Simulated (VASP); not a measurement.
Runs of VASP 6.6.1 on Se. The structure is that of space group Im-3m (No. 229), or close to it. The cells are those of the table. This isn't the form of Se at room conditions, which is trigonal, of chains.

```tsv
task	cell	k mesh	cutoff (eV)	smearing	gap on the mesh (eV)	pressure (GPa)
single point	a = 2.978 Å, angles 109.5°, 1 atom	20 × 20 × 20	520	fermi-dirac 0.15 eV	none	-0.1
single point	a = 2.415 Å, angles 109.5°, 1 atom	8 × 8 × 8	550	gaussian 0.1 eV	none	185.4
single point	a = 2.465 Å, angles 109.5°, 1 atom	20 × 20 × 20	550	fermi-dirac 0.1 eV	none	(b)
single point	a = 2.462 Å, angles 109.5°, 1 atom	8 × 8 × 8	550	gaussian 0.1 eV	none	148.8
relaxation of cell and atoms	relaxed to 185 GPa from a = 2.415 Å, angles 109.5°, 1 atom	10 × 10 × 10	550	gaussian 0.1 eV	none	185.0
relaxation of cell and atoms	relaxed from a = 2.974 Å, angles 109.5°, 1 atom	20 × 20 × 20	600	fermi-dirac 0.15 eV	none	0.0
single point	a = 2.417 Å, angles 109.5°, 1 atom	20 × 20 × 20	550	fermi-dirac 0.1 eV	none	(a)
```

Alike in all rows: level r2SCAN; potentials or basis VASP PAW PBE potentials, release 64 (Se); no spin polarisation.

**Question.** Fill in the values left out.

**Answer.** (a) 186.4; (b) 149.0.

Caveats: some runs use coarse meshes; the PAW data sets were made with another functional, which shifts forces and pressure a little; the cell stands under pressure (at least some runs); the cell is relaxed towards a set pressure, so the run minimises the enthalpy, not the energy (at least some runs).

A k mesh can miss the band edges, and the runs leave out spin-orbit coupling on Se.

A gap of «none» marks levels without a gap at the run's occupations.

Wall time of the runs: r2SCAN single point (5 runs), 7.6 s to 2 min each; r2SCAN cell relaxation (2 runs), 65 s to 3.4 min each. They ran on one MPI rank of various Intel Xeon processors. Launch command: `mpirun -np 1 vasp_std > vasp.out`. Each time covers all that its run computed. The hosts were shared with other jobs, which can slow a run.
